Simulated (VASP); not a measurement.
# H22CO12 in VASP: single point with r2SCAN+D3(BJ)

Aim: the single point of H22CO12 with r2SCAN+D3(BJ).

Program: VASP 6.6.1. These are calculated values, not measurements. Logs are shortened: lines on timing, memory, paths and dates and some standing lists are left out, and cuts for length are marked.

## Step 1: The cell of the first run

The cell holds a disordered packing, 35 atoms: a = 7.133 Å, b = 7.133 Å, c = 7.133 Å, α = 90.00°, β = 90.00°, γ = 90.00°.

## Step 2: Single point, r2SCAN+D3(BJ)

Contents of POSCAR:

```
H22CO12
1.0
    7.1334920000      0.0000000000      0.0000000000
    0.0000000000      7.1334920000      0.0000000000
    0.0000000000      0.0000000000      7.1334920000
O H C
12 22 1
Direct
    0.2224156136      0.9991179635      0.3733374903
    0.7755248061      0.3387401290      0.3754682840
    0.1781595886      0.7510767518      0.8164024015
    0.5865850834      0.1574404233      0.8968538831
    0.8881204325      0.4230606833      0.7473758995
    0.4919189648      0.5802347574      0.9476144362
    0.2523027992      0.2121962147      0.7045918044
    0.8049914404      0.8398551509      0.7890525426
    0.8752375414     -0.0177192320      0.1951078098
    0.0072054472      0.5762675559      0.1932153285
    0.4440181611      0.5812300624      0.5703517997
    0.6225422276      0.8081175391      0.4396163898
    0.3009325587      1.0338134535      0.2710313546
    0.1040444147      0.9606515294      0.3173901366
    0.8272666458      0.4543497070      0.3195069119
    0.6462052526      0.3505436047      0.3886175242
    0.1850005579      0.7003582537      0.6848539257
    0.0583024415      0.8211826690      0.8172855594
    0.6704850864      0.2462608776      0.8474951679
    0.4899704100      0.1445014588      0.8005335956
    0.8207200625      0.5342404533      0.7834171539
    0.8686068478      0.4068554363      0.6163461037
    0.3807532132      0.6514341083      0.9224374262
    0.4534385123      0.4506909099      0.9558151884
    0.1705616268      0.3198433530      0.7342406776
    0.1950657546      0.1430575656      0.6045145912
    0.7587027504      0.9477265833      0.8608967389
    0.7619269777      0.8614154190      0.6616254704
    0.8750272657      0.1110536046      0.2413684630
    0.7756649899     -0.0750263686      0.2637838523
   -0.0131212035      0.6902510019      0.1299363622
    0.0597323162      0.4835359737      0.1050397197
    0.4937133174      0.6126452514      0.6975966329
    0.4245606500      0.6727981191      0.3053062932
    0.4966571772      0.6924518875      0.4358734824
```

Contents of INCAR.step1:

```
PREC     = Accurate       # precision mode
ENCUT    = 580            # plane-wave cutoff, eV
ISMEAR   = -1             # smearing method
SIGMA    = 0.02           # smearing width, eV
LREAL    = Auto         
LASPH    = True           # aspherical terms in the spheres
NELM     = 120            # most SCF steps
NBANDS   = 72             # bands
GGA      = PE             # functional
ALGO     = Normal         # electronic algorithm
EDIFF    = 1E-5           # SCF threshold, eV
LWAVE    = True           # write WAVECAR
LCHARG   = False          # write CHGCAR
GGA_COMPAT= False
```

Contents of INCAR.step2:

```
PREC     = Accurate       # precision mode
ENCUT    = 580            # plane-wave cutoff, eV
EDIFF    = 1E-6           # SCF threshold, eV
ISMEAR   = -1             # smearing method
SIGMA    = 0.02           # smearing width, eV
LREAL    = Auto         
LASPH    = True           # aspherical terms in the spheres
NELM     = 120            # most SCF steps
ALGO     = Normal         # electronic algorithm
ISIF     = 2              # what is computed and relaxed
LWAVE    = False          # write WAVECAR
LCHARG   = False          # write CHGCAR
METAGGA  = R2SCAN         # meta-GGA
LMIXTAU  = True         
IVDW     = 12             # dispersion correction
VDW_S6   = 1.0          
VDW_S8   = 0.78981345   
VDW_A1   = 0.49484001   
VDW_A2   = 5.73083694   
NBANDS   = 72             # bands
ISTART   = 1            
GGA_COMPAT= False
```

Contents of KPOINTS:

```
Automatic mesh
0
Gamma
  1 1 1
```

Potentials or basis: VASP PAW PBE potentials, release 64 (O, H, C).

Launch:

```console
cat potpaw_PBE.64/O/POTCAR potpaw_PBE.64/H/POTCAR potpaw_PBE.64/C/POTCAR > POTCAR
cp INCAR.step1 INCAR
mpirun -np 1 vasp_gam > vasp.out
cp INCAR.step2 INCAR
mpirun -np 1 vasp_gam > vasp.out
```

OUTCAR:

```text
PREC = Accurate
   ENCUT = 580
   EDIFF = 1E-6
   ISMEAR = -1
   LREAL = Auto
   LASPH = True
   NELM = 120
   ISIF = 2
   METAGGA = R2SCAN
   IVDW = 12
   ISTART = 1
 IVDW          = 12

 ion  position               nearest neighbor table
   1  0.222  0.999  0.373-  13 0.95  14 0.97
   2  0.776  0.339  0.375-  16 0.93  15 0.99
   3  0.178  0.751  0.816-  18 0.99  17 1.01
   4  0.587  0.157  0.897-  19 0.94  20 0.98
   5  0.888  0.423  0.747-  22 0.95  21 0.96
   6  0.492  0.580  0.948-  23 0.96  24 0.97
   7  0.252  0.212  0.705-  26 0.96  25 0.99
   8  0.805  0.840  0.789-  28 0.97  27 0.98
   9  0.875  0.982  0.195-  30 0.95  29 0.98
  10  0.007  0.576  0.193-  31 0.94  32 0.99
  11  0.444  0.581  0.570-  33 1.00  35 1.30
  12  0.623  0.808  0.440-  35 1.22
  13  0.301  0.034  0.271-   1 0.95
  14  0.104  0.961  0.317-   1 0.97
  15  0.827  0.454  0.320-   2 0.99
  16  0.646  0.351  0.389-   2 0.93
  17  0.185  0.700  0.685-   3 1.01
[... 15 lines left out ...]
  33  0.494  0.613  0.698-  11 1.00
  34  0.425  0.673  0.305-  35 1.07
  35  0.497  0.692  0.436-  34 1.07  12 1.22  11 1.30

  LATTYP: Found a simple cubic cell.
 ALAT       =     7.1334920000

  Lattice vectors:

 A1 = (   7.1334920000,   0.0000000000,   0.0000000000)
 A2 = (   0.0000000000,   7.1334920000,   0.0000000000)
 A3 = (   0.0000000000,   0.0000000000,   7.1334920000)

Analysis of symmetry for initial positions (statically):
=====================================================================
 Subroutine PRICEL returns:
 Original cell was already a primitive cell.

 Routine SETGRP: Setting up the symmetry group for a
 simple cubic supercell.

 Subroutine GETGRP returns: Found  1 space group operations
 (whereof  1 operations were pure point group operations)
 out of a pool of 48 trial point group operations.

The static configuration has the point symmetry C_1 .

Analysis of symmetry for dynamics (positions and initial velocities):
=====================================================================
 Subroutine PRICEL returns:
 Original cell was already a primitive cell.

 Routine SETGRP: Setting up the symmetry group for a
 simple cubic supercell.

 Subroutine GETGRP returns: Found  1 space group operations
 (whereof  1 operations were pure point group operations)
 out of a pool of 48 trial point group operations.

The dynamic configuration has the point symmetry C_1 .

 Subroutine INISYM returns: Found  1 space group operations
 (whereof  1 operations are pure point group operations),
 and found     1 'primitive' translations

----------------------------------------------------------------------------------------

                                     Primitive cell

  volume of cell :     362.9999

  direct lattice vectors                    reciprocal lattice vectors
     7.133492000  0.000000000  0.000000000     0.140183798  0.000000000  0.000000000
     0.000000000  7.133492000  0.000000000     0.000000000  0.140183798  0.000000000
     0.000000000  0.000000000  7.133492000     0.000000000  0.000000000  0.140183798

  length of vectors
     7.133492000  7.133492000  7.133492000     0.140183798  0.140183798  0.140183798

  position of ions in fractional coordinates (direct lattice)
     0.222415614  0.999117963  0.373337490
     0.775524806  0.338740129  0.375468284
     0.178159589  0.751076752  0.816402401
     0.586585083  0.157440423  0.896853883
     0.888120433  0.423060683  0.747375899
     0.491918965  0.580234757  0.947614436
[... 27 lines left out ...]
     0.424560650  0.672798119  0.305306293
     0.496657177  0.692451887  0.435873482

  ion indices of the primitive-cell ions
   primitive index   ion index
                 1           1
                 2           2
                 3           3
                 4           4
                 5           5
                 6           6
[... 27 lines left out ...]
                34          34
                35          35

----------------------------------------------------------------------------------------

 KPOINTS: Automatic mesh

Automatic generation of k-mesh.
 Grid dimensions read from file:
 generate k-points for:    1    1    1

 Generating k-lattice:

  Cartesian coordinates                     Fractional coordinates (reciprocal lattice)
     0.140183798  0.000000000  0.000000000     1.000000000  0.000000000  0.000000000
     0.000000000  0.140183798  0.000000000     0.000000000  1.000000000  0.000000000
     0.000000000  0.000000000  0.140183798     0.000000000  0.000000000  1.000000000

  Length of vectors
     0.140183798  0.140183798  0.140183798

  Shift w.r.t. Gamma in fractional coordinates (k-lattice)
     0.000000000  0.000000000  0.000000000

 Subroutine IBZKPT returns following result:
 ===========================================

 Found      1 irreducible k-points:

 Following reciprocal coordinates:
            Coordinates               Weight
  0.000000  0.000000  0.000000      1.000000
   k-points           NKPTS =      1   k-points in BZ     NKDIM =      1   number of bands    NBANDS=     72
   number of dos      NEDOS =    301   number of ions     NIONS =     35
   total plane-waves  NPLWV = 175616
   dimension x,y,z NGX =    56 NGY =   56 NGZ =   56
   dimension x,y,z NGXF=   112 NGYF=  112 NGZF=  112
   ions per type =              12  22   1
   NGX,Y,Z   is equivalent  to a cutoff of  13.05, 13.05, 13.05 a.u.
   NGXF,Y,Z  is equivalent  to a cutoff of  26.10, 26.10, 26.10 a.u.
 SYSTEM =  unknown system
   PREC   = accura    normal or accurate (medium, high low for compatibility)
   ISTART =      1    job   : 0-new  1-cont  2-samecut
   ICHARG =      0    charge: 1-file 2-atom 10-const
   ISPIN  =      1    spin polarized calculation?
   LNONCOLLINEAR =      F non collinear calculations
   LSORBIT =      F    spin-orbit coupling
   LASPH  =      T    aspherical Exc in radial PAW
   ENCUT  =  580.0 eV  42.63 Ry    6.53 a.u.  14.01 14.01 14.01*2*pi/ulx,y,z
   NELM   =    120;   NELMIN=  2; NELMDL=  0     # of ELM steps
   EDIFF  = 0.1E-05   stopping-criterion for ELM
   LREAL  =      T    real-space projection
   EDIFFG = 0.1E-04   stopping-criterion for IOM
   NSW    =      0    number of steps for IOM
[... 5 lines left out ...]
   TEBEG  =    0.0;   TEEND  =   0.0 temperature during run
   PSTRESS=    0.0 pullay stress
   NELECT =      98.0000    total number of electrons
   NUPDOWN=      -1.0000    fix difference up-down
   EMIN   =  10.00;   EMAX   =-10.00  energy-range for DOS
   EFERMI =   0.00;   METHOD = LEGACY
   ISMEAR =    -1;   SIGMA  =   0.02  broadening in eV -4-tet -1-fermi 0-gaus
   EFERMI_NEDOS =   21; number of points for ismear=-14 and -15
   IALGO  =     38    algorithm
   IMIX   =      4    mixing-type and parameters
     AMIX     =   0.40;   BMIX     =  1.00
     AMIX_MAG =   1.60;   BMIX_MAG =  1.00
  volume/ion in A,a.u.               =      10.37        69.99
  Fermi-wavevector in a.u.,A,eV,Ry     =   1.058071  1.999464 15.231907  1.119514
  Thomas-Fermi vector in A             =   2.193367
   LORBIT       =      0    0 simple, 1 ext, 2 COOP (PROOUT), +10 PAW based schemes
   METAGGA = R2SCAN    functional components
   LHFCALC =     F    Hartree Fock is set to
   AEXX    =    0.0000 exact exchange contribution
   IVDW    =    12    specifies the selected vdW correction
   LEPSILON=     F    determine dielectric tensor
   LRPA    =     F    only Hartree local field effects (RPA)
 non-spin polarized calculation
  energy-cutoff  :      580.00
  volume of cell :      363.00
 maximum number of plane-waves:      5757
   NGX = 29   NGY = 29   NGZ = 29

 number of electron      98.0000020 magnetization

 Free energy of the ion-electron system (eV)
  ---------------------------------------------------
  ext. energy  EPLUGINS =         0.00000000
  ---------------------------------------------------
  free energy    TOTEN  =      -190.28670063 eV

  energy without entropy =     -190.28670063  energy(sigma->0) =     -190.28670063

 E-fermi :  -3.3344     XC(G=0):  -7.1347

 val. band max:       -3.8984397400   @ k =   0.0000   0.0000   0.0000
 cond. band min:       1.4336921386   @ k =   0.0000   0.0000   0.0000
 fundamental gap:      5.3321318786
 Fermi energy:        -3.3343830436

 k-point     1 :       0.0000    0.0000    0.0000
  band No.  band energies     occupation
      1     -26.8518      2.00000
      2     -24.5109      2.00000
      3     -24.1577      2.00000
      4     -23.8996      2.00000
      5     -23.7930      2.00000
      6     -23.6386      2.00000
[... 53 lines left out ...]
     60       6.1679      0.00000
     61       6.2840      0.00000
 [bands above 61 left out]

------------------------ aborting loop because EDIFF is reached ----------------------------------------

 Edisp (eV)   -0.61013

 E8    (eV) :    -0.0903

  FORCE on cell =-STRESS in cart. coord.  units (eV):
  Direction    XX          YY          ZZ          XY          YZ          ZX
  --------------------------------------------------------------------------------------
  -------------------------------------------------------------------------------------
  Total       2.74786    -0.57879    -0.56763     2.50765    -2.54628     0.86036
  in kB      12.12827    -2.55460    -2.50537    11.06805   -11.23857     3.79739
  external pressure =        2.36 kB  Pullay stress =        0.00 kB

 VOLUME and BASIS-vectors are now :
 -----------------------------------------------------------------------------
  energy-cutoff  :      580.00
  volume of cell :      363.00
      direct lattice vectors                 reciprocal lattice vectors
     7.133492000  0.000000000  0.000000000     0.140183798  0.000000000  0.000000000
     0.000000000  7.133492000  0.000000000     0.000000000  0.140183798  0.000000000
     0.000000000  0.000000000  7.133492000     0.000000000  0.000000000  0.140183798

 POSITION                                       TOTAL-FORCE (eV/Angst)
 -----------------------------------------------------------------------------------
      1.58660      7.12720      2.66320        -0.255403     -0.286416      0.680020
      5.53220      2.41640      2.67840         2.208904      0.080290     -0.062122
      1.27090      5.35780      5.82380        -0.057790     -0.387907     -1.658428
      4.18440      1.12310      6.39770        -1.050740     -1.036045      0.381416
      6.33540      3.01790      5.33140         0.246059     -0.300519      1.135995
      3.50910      4.13910      6.75980         0.866657     -0.314575     -0.086254
[... 27 lines left out ...]
      3.02860      4.79940      2.17790        -0.715200     -0.598813     -0.640824
      3.54290      4.93960      3.10930         0.685873      0.658476     -0.720639
 -----------------------------------------------------------------------------------
    total drift:                                0.001411     -0.005471      0.000594

  FREE ENERGIE OF THE ION-ELECTRON SYSTEM (eV)
  ---------------------------------------------------
  free  energy   TOTEN  =      -190.8968264975 eV

  energy  without entropy=     -190.8968264975  energy(sigma->0) =     -190.89682650
```

Run time: 2.8 min. Hardware: 1 thread of Intel Xeon 8481C, shared host; peak memory 0.48 GiB.

What came out:

- Free energy: -190.8968 eV
- Pressure: 0.2 GPa
- Largest force: 2.211 eV/Å
- Band gap on the k mesh: 5.33 eV
- Dispersion energy per atom: -0.017 eV

Forces on the atoms (eV/Å):
```
O   -0.255 -0.286  0.680
O    2.209  0.080 -0.062
O   -0.058 -0.388 -1.658
O   -1.051 -1.036  0.381
O    0.246 -0.301  1.136
O    0.867 -0.315 -0.086
O   -0.145  1.067  0.825
O    0.268  0.329  0.104
O    1.000  0.475 -0.214
O    0.539 -2.043  0.530
O   -0.477 -0.147  0.442
O    0.460  0.343  0.605
H    0.399  0.179 -0.471
H   -0.252  0.038 -0.234
H   -0.073 -0.324 -0.215
H   -1.889  0.167  0.110
H   -0.176  0.652  1.709
H    0.191 -0.372  0.006
H    1.381  1.165 -0.567
H   -0.277  0.122  0.268
H    0.036  0.540  0.127
H   -0.356 -0.264 -1.111
H   -1.125  0.641  0.155
H    0.052 -0.277  0.012
H    0.297 -0.887 -0.337
H   -0.090 -0.232 -0.574
H   -0.170 -0.255 -0.032
H   -0.116 -0.109  0.000
H   -0.297 -0.072 -0.175
H   -0.786 -0.473  0.426
H   -0.145  1.130 -0.942
H   -0.530  1.058  0.396
H    0.352 -0.268  0.129
H   -0.715 -0.599 -0.641
C    0.686  0.658 -0.721
```

Caveat: the k points lie up to 0.88 Å⁻¹ apart; the PAW data sets were made with another functional, which shifts forces and pressure a little.
